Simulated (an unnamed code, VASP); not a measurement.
## Two plane-wave programs on Ga24PN23

```xyz
48
Lattice="6.3600 0.0000 0.0000 -4.7700 8.2619 0.0000 0.0000 0.0000 10.3320" Properties=species:S:1:pos:R:3 pbc="T T T"
Ga    0.0011    1.8360   -0.2675
Ga   -0.0016    1.8394    5.1537
Ga   -1.5814    4.5814    0.0222
Ga   -1.6164    4.5987    5.2134
Ga   -3.1759    7.3552    0.0151
Ga   -3.1767    7.3232    5.2171
Ga    3.1801    1.8170    0.0140
Ga    3.1810    1.8597    5.2195
Ga    1.5822    4.5911    0.0295
Ga    1.6165    4.6113    5.2070
Ga   -0.0042    7.3488    0.0212
Ga   -0.0045    7.3099    5.2114
Ga    1.7325    0.8208    2.6996
Ga    1.6076    0.9068    7.7095
Ga    0.0099    3.9035    2.7027
Ga    0.0020    3.6997    7.7056
Ga   -1.6154    6.3898    2.6089
Ga   -1.5925    6.4193    7.7954
Ga    4.6263    0.7988    2.6969
Ga    4.7525    0.9004    7.7101
Ga    3.1745    3.6535    2.5964
Ga    3.1782    3.6750    7.8035
Ga    1.6119    6.4732    2.6037
Ga    1.5921    6.4267    7.7960
P    -0.0037    1.8629    1.9299
N    -0.0013    1.8372    7.1157
N    -1.6228    4.6047    1.9652
N    -1.6132    4.5966    7.1428
N    -3.1471    7.3224    1.9609
N    -3.1785    7.3229    7.1438
N     3.1822    1.8220    1.9637
N     3.1815    1.8617    7.1360
N     1.6261    4.6567    1.9755
N     1.6134    4.6040    7.1398
N    -0.0334    7.2813    1.9724
N    -0.0019    7.3137    7.1405
N     1.6183    0.8985    4.6242
N     1.6264    0.8951    9.6335
N     0.0017    3.7200    4.6275
N     0.0037    3.7204    9.6347
N    -1.5966    6.4187    4.5544
N    -1.5919    6.4195    9.7297
N     4.7407    0.8905    4.6229
N     4.7347    0.8905    9.6367
N     3.1780    3.6712    4.5429
N     3.1770    3.6651    9.7459
N     1.5951    6.4378    4.5504
N     1.5917    6.4327    9.7357
```

Alike in both runs: functional PBE; k mesh 4 × 3 × 3; occupations fermi-dirac, width 0.01 eV; no spin polarisation.

The unnamed code relaxed the structure, and its values are those at the end. VASP's run is a single point on that final structure, the one shown.

```csv
,VASP,unnamed code
version,VASP 6.6.1,unnamed code
potentials or method,"VASP PAW PBE potentials, release 64 (Ga_d, P, N)","plane-wave PAW, scalar-relativistic"
plane-wave cutoff (eV),520,420
valence electrons in the cell,432,432
```

The unnamed code gave:

```
gap on the k mesh at the Fermi level (eV) : 1.46
pressure (GPa)                            : 12.4
rms of the force components (eV/Å)        : 0.002
```

Q: What did VASP give for the same quantities?

A: gap on the k mesh at the Fermi level (eV): 1.46; pressure (GPa): 12.4; rms of the force components (eV/Å): 0.007.

With one functional, cell and mesh, what is left measures potentials, basis and numerics. The unnamed code's warnings: stress scf threshold loose.

Cost of the runs:

|  | unnamed code | VASP |
| --- | --- | --- |
| wall time | 5.5 min | not given |
| run on | 4 threads | 1 MPI rank |
| processor | Intel Xeon Platinum 8259CL (Skylake/Cascade Lake) | AMD EPYC 7R13 (Zen 3) |
| GPUs | none | 1 NVIDIA H100 GPU |
| launch command | `dft run input.yaml --threads 4 --pin off --max-ram 8192MiB --backend cpu --events-out ev --progress --plain --runs-dir out` | `mpirun -np 1 vasp_std > vasp.out` |

Each run was timed once on a host shared with other jobs, which can slow it. The unnamed code's time covers its whole relaxation, of 5 steps. The unnamed code was a development build.
